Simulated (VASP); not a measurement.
Set up this calculation in VASP 6.6.1, as the native input.

```yaml
Task: single point
Functional: PBE
Potentials_or_basis: VASP PAW PBE potentials, release 64 (Si, N, O)
Cutoff: 520 eV
k_mesh: 1 × 1 × 1, shifted
Occupations: fermi-dirac, width 0.01 eV
Spin: no spin polarisation
Dipole_correction: no
Further_INCAR_settings: LREAL = Auto; ALGO = Normal; EDIFF = 1e-06; NBANDS = 87
```

The structure of Si12N16O (a cell with a defect) lies in POSCAR:

```
Si12N16O
1.0
    7.6633883300      0.0000000000      0.0000000000
   -3.8316941700      6.6366889800      0.0000000000
    0.0000000000      0.0000000000      5.8522780000
Si N O
12 16 1
Direct
    0.2363284232      0.8277984454      0.3707149857
    0.4070026463      0.2314464445      0.1218402412
    0.8284625324      0.5926789448      0.1234152969
    0.1805790442      0.4103196741      0.3699407259
    0.5929181487      0.7615682308      0.3702559517
    0.7776836330      0.1832499821      0.1312394098
    0.2374343833      0.8243992342      0.8706806566
    0.4069722441      0.2315327238      0.6219964602
    0.8283531697      0.5928743731      0.6201242667
    0.1829981693      0.4123667892      0.8699948718
    0.6128035544      0.7646413954      0.8702883968
    0.7773658524      0.1833343970      0.6108616000
    0.3364092125      0.6694764996      0.3679332135
    0.6682877193      0.3313789138      0.1254897971
    0.9735545226      0.6725689537      0.3719026735
    0.3065913981      0.9707077503      0.1200227525
    0.6547607221      0.6760302395      0.1278915011
    0.3257805873      0.2934587084      0.3717659355
    0.0368430653      0.3414484123      0.1205045193
    0.7105520967      0.0280218868      0.3708099262
    0.3467616735      0.6724176860      0.8679825057
    0.6682589771      0.3316694365      0.6215245574
    0.9722644686      0.6686712267      0.8718323480
    0.3069710402      0.9708597195      0.6220928902
    0.6551807969      0.6766477415      0.6131269250
    0.3325502029      0.2996329479      0.8717720088
    0.0366423284      0.3410783047      0.6191767593
    0.7155296208      0.0421952103      0.8708267719
   -0.1285152474     -0.0238693416     -0.1288094479
```

The input as run:

INCAR

```
PREC     = Accurate       # precision mode
ENCUT    = 520            # plane-wave cutoff, eV
EDIFF    = 1E-6           # SCF threshold, eV
ISMEAR   = -1             # smearing method
SIGMA    = 0.01           # smearing width, eV
LREAL    = Auto         
LASPH    = True           # aspherical terms in the spheres
NELM     = 60             # most SCF steps
ALGO     = Normal         # electronic algorithm
ISIF     = 2              # what is computed and relaxed
LWAVE    = False          # write WAVECAR
LCHARG   = False          # write CHGCAR
GGA      = PE             # functional
NBANDS   = 87             # bands
```

KPOINTS

```
Automatic mesh
0
Gamma
  1 1 1
  0.25 0.25 0.25
```

Potentials or basis: VASP PAW PBE potentials, release 64 (Si, N, O).

Launch:

```console
$ cat potpaw_PBE.64/Si/POTCAR potpaw_PBE.64/N/POTCAR potpaw_PBE.64/O/POTCAR > POTCAR
$ mpirun -np 1 vasp_std > vasp.out
```

It gave:

```yaml
Pressure: 2.0 GPa
Largest_force: 0.214 eV/Å
Band_gap_on_the_k_mesh: 4.27 eV
```

It took 12 min on 1 thread of Intel Xeon 8259CL, on a shared host, peak memory 0.47 GiB.
